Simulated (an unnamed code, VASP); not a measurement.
## One calculation of WS2, two programs

INCAR

```
PREC = Accurate ; ENCUT = 520
EDIFF = 1E-7 ; ISMEAR = 0
SIGMA = 0.02 ; LREAL = False
LASPH = True ; NELM = 100
ALGO = Normal ; ISIF = 2
LWAVE = False ; LCHARG = False
LDIPOL = True ; IDIPOL = 3
DIPOL = 0.5 0.5 0.500 ; GGA = PE
IVDW = 12 ; IBRION = 2
NSW = 60 ; EDIFFG = -0.01
```

Contents of KPOINTS:

```
regular mesh
0
Gamma
  12 12 1
```

The input POSCAR:

```
WS2
1.0
    3.3809215560      0.0000000000      0.0000000000
   -1.6904607780      2.9279639557      0.0000000000
    0.0000000000      0.0000000000     32.2905332550
S W
2 1
Direct
    0.3333333333      0.6666666667      0.4512023243
    0.3333333333      0.6666666667      0.5488105803
    0.6666666667      0.3333333333      0.5000058761
```

Input for the unnamed code:

```yaml
crystal:
  lattice:
    - [3.380921556, 0.0, 0.0]
    - [-1.690460778, 2.9279639557, 0.0]
    - [0.0, 0.0, 32.290533255]
  atoms:
    - { symbol: S, position: [0.3333333333, 0.6666666667, 0.4512023243] }
    - { symbol: W, position: [0.6666666667, 0.3333333333, 0.5000058761] }
    - { symbol: S, position: [0.3333333333, 0.6666666667, 0.5488105803] }
  periodic: [true, true, false]
basis:
  ecutwfc: 420
kpoints:
  mp_grid: { grid: [12, 12, 1] }
  band_path:
    path:
      - [0, 0, 0]
      - [0.5, 0, 0]
      - [0.3333333333333, 0.3333333333333, 0]
      - [0, 0, 0]
    npoints: 8
hamiltonian:
  xc: pbe
  dispersion: d3bj
scf:
  occupations: { method: gaussian, width: 0.02 }
output:
  forces: true
  stress: true
  eigenvalues: true
relax:
  adjacent_minimum: "off"
  f_tol: 0.01
  max_steps: 40
```

Change from the starting cell: biaxial strain +0.070, atoms relaxed.

Alike in both runs: task relaxation of the atoms; functional PBE; dispersion D3(BJ); k mesh 12 × 12 × 1; occupations gaussian, width 0.02 eV; no spin polarisation.

|  | VASP | unnamed code |
| --- | --- | --- |
| version | VASP 6.6.1 | unnamed code |
| potentials or method | VASP PAW PBE potentials, release 64 (S, W_sv), cutoff 520 eV | scalar-relativistic, plane waves, PAW |
| valence electrons in the cell | 26 | 26 |

|  | VASP | unnamed code | unnamed code less VASP |
| --- | --- | --- | --- |
| gap on the k mesh at the Fermi level, each at its own relaxed structure (eV) | 0.52 | 0.51 | -0.013 |

The unnamed code's warnings: stress scf threshold loose, structure snapped to symmetry.

Neither program's run includes spin-orbit coupling.

Run times:

- unnamed code: 45 s of wall time on 1 thread of an Arm Neoverse V2, started by `dft run input.yaml --threads 1 --pin off --max-ram 2560MiB --backend cpu --events-out ev --progress --plain --runs-dir out`.

Each time is that of a single run on a shared host, so it is rough. The unnamed code's time covers its whole relaxation, of 5 steps. The unnamed code was a development build.
